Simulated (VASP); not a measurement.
# Be3SbS4 (I-43m) in VASP: single point with PBEsol

Aim: the single point of Be3SbS4 with PBEsol.

Everything below comes from runs of VASP 6.6.1. Logs are shortened: lines on timing, memory, paths and dates and some standing lists are left out, and cuts for length are marked.

## Step 1: The cell of the first run

Symmetry: I-43m, No. 217, cubic system. The conventional cell has a = 6.650 Å, b = 6.650 Å, c = 6.650 Å, α = 90.00°, β = 90.00°, γ = 90.00°. Within 2.9 Å of Sb (site symmetry -43m) lie 4 S at 2.19 Å. S (site symmetry 3m) has 1 Sb at 2.19 Å and 3 Be at 2.73 Å within 2.9 Å. Within 3.6 Å of Be (site symmetry -42m) lie 8 S at 2.73 to 3.18 Å and 2 Sb at 3.32 Å and 4 Be at 3.32 Å.

## Step 2: Single point, PBEsol

Input file INCAR:

```
SYSTEM = Be3SbS4
PREC = Accurate
ENCUT = 600
EDIFF = 1E-6
ISMEAR = -1
SIGMA = 0.1
LREAL = .FALSE.
LASPH = .TRUE.
NELM = 120
ALGO = Normal
ISIF = 2
LWAVE = .FALSE.
LCHARG = .FALSE.
GGA = PS
NBANDS = 28
GGA_COMPAT = .FALSE.
```

Input file KPOINTS:

```
Automatic mesh
0
G
  7 7 7
  0 0 0
```

Input file POSCAR:

```
Be3SbS4
1.0
   -3.3248470000      3.3248470000      3.3248470000
    3.3248470000     -3.3248470000      3.3248470000
    3.3248470000      3.3248470000     -3.3248470000
Sb S Be
1 4 3
Direct
    0.0000000000      0.0000000000      0.0000000000
    0.3804000000      0.3804000000      0.3804000000
    0.6196000000      0.0000000000      0.0000000000
    0.0000000000      0.0000000000      0.6196000000
    0.0000000000      0.6196000000      0.0000000000
    0.0000000000      0.5000000000      0.5000000000
    0.5000000000      0.0000000000      0.5000000000
    0.5000000000      0.5000000000      0.0000000000
```

Potentials or basis: VASP PAW PBE potentials, release 64 (Sb, S, Be).

Run with:

```
$ cat potpaw_PBE.64/Sb/POTCAR potpaw_PBE.64/S/POTCAR potpaw_PBE.64/Be/POTCAR > POTCAR
$ mpirun -np 1 vasp_std > vasp.out
```

OUTCAR:

```text
SYSTEM = Be3SbS4
   PREC = Accurate
   ENCUT = 600
   EDIFF = 1E-6
   ISMEAR = -1
   LREAL = .FALSE.
   LASPH = .TRUE.
   NELM = 120
   ISIF = 2
   GGA = PS

 ion  position               nearest neighbor table
   1  0.000  0.000  0.000-   2 2.19   3 2.19   4 2.19   5 2.19
   2  0.380  0.380  0.380-   1 2.19
   3  0.620  0.000  0.000-   1 2.19
   4  0.000  0.000  0.620-   1 2.19
   5  0.000  0.620  0.000-   1 2.19
   6  0.000  0.500  0.500-
   7  0.500  0.000  0.500-
   8  0.500  0.500  0.000-

  LATTYP: Found a body centered cubic cell.
 ALAT       =     6.6496940000

  Lattice vectors:

 A1 = (  -3.3248470000,   3.3248470000,   3.3248470000)
 A2 = (   3.3248470000,  -3.3248470000,   3.3248470000)
 A3 = (   3.3248470000,   3.3248470000,  -3.3248470000)

Analysis of symmetry for initial positions (statically):
=====================================================================
 Subroutine PRICEL returns:
 Original cell was already a primitive cell.

 Routine SETGRP: Setting up the symmetry group for a
 body centered cubic supercell.

 Subroutine GETGRP returns: Found 24 space group operations
 (whereof 24 operations were pure point group operations)
 out of a pool of 48 trial point group operations.

The static configuration has the point symmetry T_d .

Analysis of symmetry for dynamics (positions and initial velocities):
=====================================================================
 Subroutine PRICEL returns:
 Original cell was already a primitive cell.

 Routine SETGRP: Setting up the symmetry group for a
 body centered cubic supercell.

 Subroutine GETGRP returns: Found 24 space group operations
 (whereof 24 operations were pure point group operations)
 out of a pool of 48 trial point group operations.

The dynamic configuration has the point symmetry T_d .

 Subroutine INISYM returns: Found 24 space group operations
 (whereof 24 operations are pure point group operations),
 and found     1 'primitive' translations

----------------------------------------------------------------------------------------

                                     Primitive cell

  volume of cell :     147.0195

  direct lattice vectors                    reciprocal lattice vectors
    -3.324847000  3.324847000  3.324847000     0.000000000  0.150382860  0.150382860
     3.324847000 -3.324847000  3.324847000     0.150382860  0.000000000  0.150382860
     3.324847000  3.324847000 -3.324847000     0.150382860  0.150382860  0.000000000

  length of vectors
     5.758803931  5.758803931  5.758803931     0.212673480  0.212673480  0.212673480

  position of ions in fractional coordinates (direct lattice)
     0.000000000  0.000000000  0.000000000
     0.380400000  0.380400000  0.380400000
     0.619600000  0.000000000  0.000000000
     0.000000000  0.000000000  0.619600000
     0.000000000  0.619600000  0.000000000
     0.000000000  0.500000000  0.500000000
     0.500000000  0.000000000  0.500000000
     0.500000000  0.500000000  0.000000000

  ion indices of the primitive-cell ions
   primitive index   ion index
                 1           1
                 2           2
                 3           3
                 4           4
                 5           5
                 6           6
                 7           7
                 8           8

----------------------------------------------------------------------------------------

 KPOINTS: Automatic mesh

Automatic generation of k-mesh.
 Grid dimensions read from file:
 generate k-points for:    7    7    7

 Generating k-lattice:

  Cartesian coordinates                     Fractional coordinates (reciprocal lattice)
     0.000000000  0.021483266  0.021483266     0.142857143  0.000000000  0.000000000
     0.021483266  0.000000000  0.021483266     0.000000000  0.142857143  0.000000000
     0.021483266  0.021483266  0.000000000     0.000000000  0.000000000  0.142857143

  Length of vectors
     0.030381926  0.030381926  0.030381926

  Shift w.r.t. Gamma in fractional coordinates (k-lattice)
     0.000000000  0.000000000  0.000000000

 Subroutine IBZKPT returns following result:
 ===========================================

 Found     20 irreducible k-points:

 Following reciprocal coordinates:
            Coordinates               Weight
  0.000000  0.000000  0.000000      1.000000
  0.142857  0.000000  0.000000     12.000000
  0.285714  0.000000  0.000000     12.000000
  0.428571  0.000000  0.000000     12.000000
  0.142857  0.142857  0.000000     24.000000
  0.285714  0.142857  0.000000     48.000000
[... 12 lines left out ...]
 -0.428571 -0.428571  0.285714      8.000000
 -0.428571  0.428571  0.428571      6.000000
   k-points           NKPTS =     20   k-points in BZ     NKDIM =     20   number of bands    NBANDS=     28
   number of dos      NEDOS =    301   number of ions     NIONS =      8
   total plane-waves  NPLWV = 110592
   dimension x,y,z NGX =    48 NGY =   48 NGZ =   48
   dimension x,y,z NGXF=    96 NGYF=   96 NGZF=   96
   ions per type =               1   4   3
   NGX,Y,Z   is equivalent  to a cutoff of  13.86, 13.86, 13.86 a.u.
   NGXF,Y,Z  is equivalent  to a cutoff of  27.71, 27.71, 27.71 a.u.
 SYSTEM =  Be3SbS4
   PREC   = accura    normal or accurate (medium, high low for compatibility)
   ISTART =      0    job   : 0-new  1-cont  2-samecut
   ICHARG =      2    charge: 1-file 2-atom 10-const
   ISPIN  =      1    spin polarized calculation?
   LNONCOLLINEAR =      F non collinear calculations
   LSORBIT =      F    spin-orbit coupling
   LASPH  =      T    aspherical Exc in radial PAW
   ENCUT  =  600.0 eV  44.10 Ry    6.64 a.u.  11.50 11.50 11.50*2*pi/ulx,y,z
   NELM   =    120;   NELMIN=  2; NELMDL= -5     # of ELM steps
   EDIFF  = 0.1E-05   stopping-criterion for ELM
   LREAL  =      F    real-space projection
   EDIFFG = 0.1E-04   stopping-criterion for IOM
   NSW    =      0    number of steps for IOM
   IBRION =     -1    ionic relax: 0-MD 1-quasi-New 2-CG
   NFREE  =      0    steps in history (QN), initial steepest desc. (CG)
   ISIF   =      2    stress and relaxation
   ISYM   =      2    0-nonsym 1-usesym 2-fastsym
   POTIM  = 0.5000    time-step for ionic-motion
   TEBEG  =    0.0;   TEEND  =   0.0 temperature during run
   PSTRESS=    0.0 pullay stress
   NELECT =      35.0000    total number of electrons
   NUPDOWN=      -1.0000    fix difference up-down
   EMIN   =  10.00;   EMAX   =-10.00  energy-range for DOS
   EFERMI =   0.00;   METHOD = LEGACY
   ISMEAR =    -1;   SIGMA  =   0.10  broadening in eV -4-tet -1-fermi 0-gaus
   EFERMI_NEDOS =   21; number of points for ismear=-14 and -15
   IALGO  =     38    algorithm
   IMIX   =      4    mixing-type and parameters
     AMIX     =   0.40;   BMIX     =  1.00
     AMIX_MAG =   1.60;   BMIX_MAG =  1.00
  volume/ion in A,a.u.               =      18.38       124.02
  Fermi-wavevector in a.u.,A,eV,Ry     =   1.014626  1.917365 14.006725  1.029465
  Thomas-Fermi vector in A             =   2.147864
   LORBIT       =      0    0 simple, 1 ext, 2 COOP (PROOUT), +10 PAW based schemes
   GGA     = PS    functional components
   LHFCALC =     F    Hartree Fock is set to
   AEXX    =    0.0000 exact exchange contribution
   IVDW    =     0    specifies the selected vdW correction
   LEPSILON=     F    determine dielectric tensor
   LRPA    =     F    only Hartree local field effects (RPA)
 non-spin polarized calculation
  energy-cutoff  :      600.00
  volume of cell :      147.02
 maximum number of plane-waves:      4933
 NGX is ok and might be reduce to    48

 number of electron      35.0000000 magnetization

 Free energy of the ion-electron system (eV)
  ---------------------------------------------------
  ext. energy  EPLUGINS =         0.00000000
  ---------------------------------------------------
  free energy    TOTEN  =       -27.42296016 eV

  energy without entropy =      -27.27690115  energy(sigma->0) =      -27.34993066

 E-fermi :   6.2071     XC(G=0):  -9.6819

 val. band max:        6.1750186655   @ k =   0.4286   0.0000   0.0000
 cond. band min:       6.2193493899   @ k =   0.4286   0.1429   0.0000
 fundamental gap:      0.0443307244
 Fermi energy:         6.2071239151

 k-point     1 :       0.0000    0.0000    0.0000
  band No.  band energies     occupation
      1     -10.7879      2.00000
      2      -7.7489      2.00000
      3      -7.7489      2.00000
      4      -7.7489      2.00000
      5      -3.4359      2.00000
      6      -1.1244      2.00000
[... 20 lines left out ...]
     27      10.7230      0.00000
     28      10.7230      0.00000

 k-point     2 :       0.1429    0.0000    0.0000
  band No.  band energies     occupation
      1     -10.7336      2.00000
      2      -7.8542      2.00000
      3      -7.8050      2.00000
      4      -7.7544      2.00000
      5      -3.4323      2.00000
      6      -1.1831      2.00000
[... 20 lines left out ...]
     27      10.5282      0.00000
     28      10.6163      0.00000

 k-point     3 :       0.2857    0.0000    0.0000
  band No.  band energies     occupation
      1     -10.5967      2.00000
      2      -8.1132      2.00000
      3      -7.9169      2.00000
      4      -7.7667      2.00000
      5      -3.3825      2.00000
      6      -1.2905      2.00000
[... 20 lines left out ...]
     27      10.3576      0.00000
     28      10.6924      0.00000

 k-point     4 :       0.4286    0.0000    0.0000
  band No.  band energies     occupation
      1     -10.4658      2.00000
      2      -8.3445      2.00000
      3      -7.9966      2.00000
      4      -7.7766      2.00000
      5      -3.3208      2.00000
      6      -1.3608      2.00000
[... 454 lines left out ...]
     27       9.8066      0.00000
     28       9.8414      0.00000

 k-point    19 :      -0.4286   -0.4286    0.2857
  band No.  band energies     occupation
      1     -10.2194      2.00000
      2      -8.2908      2.00000
      3      -8.2908      2.00000
      4      -8.1130      2.00000
      5      -3.1266      2.00000
      6      -0.6640      2.00000
[... 20 lines left out ...]
     27       9.7804      0.00000
     28       9.7804      0.00000

 k-point    20 :      -0.4286    0.4286    0.4286
  band No.  band energies     occupation
      1     -10.1581      2.00000
      2      -8.2756      2.00000
      3      -8.2756      2.00000
      4      -8.2697      2.00000
      5      -3.0755      2.00000
      6      -0.8176      2.00000
[... 20 lines left out ...]
     27       9.3708      0.00000
     28       9.3709      0.00000

------------------------ aborting loop because EDIFF is reached ----------------------------------------

  FORCE on cell =-STRESS in cart. coord.  units (eV):
  Direction    XX          YY          ZZ          XY          YZ          ZX
  --------------------------------------------------------------------------------------
  -------------------------------------------------------------------------------------
  Total        6.3585344      6.3585344      6.3585344     -0.0000000     -0.0000000      0.0000000
  in kB       69.2935194     69.2935194     69.2935194     -0.0000000     -0.0000000      0.0000000
  external PRESSURE =      69.2935194 kB  Pullay stress =       0.0000000 kB

 VOLUME and BASIS-vectors are now :
 -----------------------------------------------------------------------------
  energy-cutoff  :      600.00
  volume of cell :      147.02
      direct lattice vectors                 reciprocal lattice vectors
    -3.324847000  3.324847000  3.324847000     0.000000000  0.150382860  0.150382860
     3.324847000 -3.324847000  3.324847000     0.150382860  0.000000000  0.150382860
     3.324847000  3.324847000 -3.324847000     0.150382860  0.150382860  0.000000000

 POSITION                                       TOTAL-FORCE (eV/Angst)
 -----------------------------------------------------------------------------------
      0.00000      0.00000      0.00000         0.000000      0.000000     -0.000000
      1.26477      1.26477      1.26477         2.258343      2.258343      2.258343
     -2.06008      2.06008      2.06008         2.258343     -2.258343     -2.258343
      2.06008      2.06008     -2.06008        -2.258343     -2.258343      2.258343
      2.06008     -2.06008      2.06008        -2.258343      2.258343     -2.258343
      3.32485      0.00000      0.00000         0.000000      0.000000      0.000000
      0.00000      3.32485      0.00000        -0.000000      0.000000      0.000000
      0.00000      0.00000      3.32485        -0.000000      0.000000      0.000000
 -----------------------------------------------------------------------------------
    total drift:                               -0.000000     -0.000000     -0.000000

  FREE ENERGIE OF THE ION-ELECTRON SYSTEM (eV)
  ---------------------------------------------------
  free  energy   TOTEN  =       -27.4229601646 eV

  energy  without entropy=      -27.2769011521  energy(sigma->0) =      -27.34993066
```

It took 3 min on 1 thread of Intel Xeon (Emerald Rapids), shared host; peak memory 0.37 GiB.

What came out:

- Free energy: -27.4230 eV
- Pressure: 6.9 GPa
- Largest force: 3.912 eV/Å
- Band gap on the k mesh: zero (an odd number of electrons rules out a gap without spin polarisation)

Forces on the atoms (eV/Å):
```
Sb   0.000  0.000  0.000
S    2.258  2.258  2.258
S    2.258 -2.258 -2.258
S   -2.258 -2.258  2.258
S   -2.258  2.258 -2.258
Be   0.000  0.000  0.000
Be   0.000  0.000  0.000
Be   0.000  0.000  0.000
```

Caveat: the cell stands under pressure; the PAW data sets were made with another functional, which shifts forces and pressure a little; spin-orbit coupling is left out, which moves the levels of the heavy elements; an odd number of electrons without spin polarisation forces a metal; a magnetic or distorted state may lie lower.

The gap in the log of VASP goes by the Fermi energy; the results here count the filled bands.